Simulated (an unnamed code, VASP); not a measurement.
## Ti2C: VASP beside the unnamed code

```xyz
3
Lattice="1.5407 0.8895 4.8138 -1.5407 0.8895 4.8138 0.0000 -1.7790 4.8138" Properties=species:S:1:pos:R:3 pbc="T T T"
Ti    0.0000    0.0000   10.8960
Ti    0.0000    0.0000    3.5453
C     0.0000    0.0000    7.2207
```

Alike in both runs: task single point; functional PBEsol; k mesh 10 × 10 × 10; occupations fermi-dirac, width 0.05 eV; no spin polarisation.

|  | VASP | unnamed code |
| --- | --- | --- |
| version | VASP 6.6.1 | unnamed code |
| potentials or method | VASP PAW PBE potentials, release 64 (Ti_sv, C) | unnamed-code PAW |
| plane-wave cutoff (eV) | 520 | 420 |
| valence electrons in the cell | 28 | 28 |

|  | VASP | unnamed code | unnamed code less VASP |
| --- | --- | --- | --- |
| gap on the k mesh at the Fermi level (eV) | none | none | - |
| pressure (GPa) | -4.5 | -4.6 | -0.15 |
| traceless stress, the component that is largest in VASP (GPa) | 0.42 | 0.44 | +0.023 |
| rms of the force components (eV/Å) | 0.077 | 0.089 | +0.0114 |

VASP's potentials were made for PBE, not for PBEsol. Atom by atom the forces differ by 0.011 eV/Å (rms over components). A gap of «none» marks a metal or a gap that the smearing closes. With one functional, cell and mesh, what is left measures potentials, basis and numerics.

Time and hardware:

|  | VASP | unnamed code |
| --- | --- | --- |
| wall time | not given | 3 s |
| run on | 1 core | 1 thread |
| processor | Intel Xeon Platinum 8488C (Sapphire Rapids) | Intel Xeon at 2.3 GHz |
| launch command | `mpirun -np 1 vasp_std > vasp.out` | `dft run input.yaml --threads 1 --pin off --max-ram 3584MiB --backend cpu --events-out ev --progress --plain --runs-dir out` |

Each time is that of a single run on a host shared with other jobs, which can slow it. A run may also have computed things that aren't shown. The unnamed code was a development build. These times show the scale of the cost.
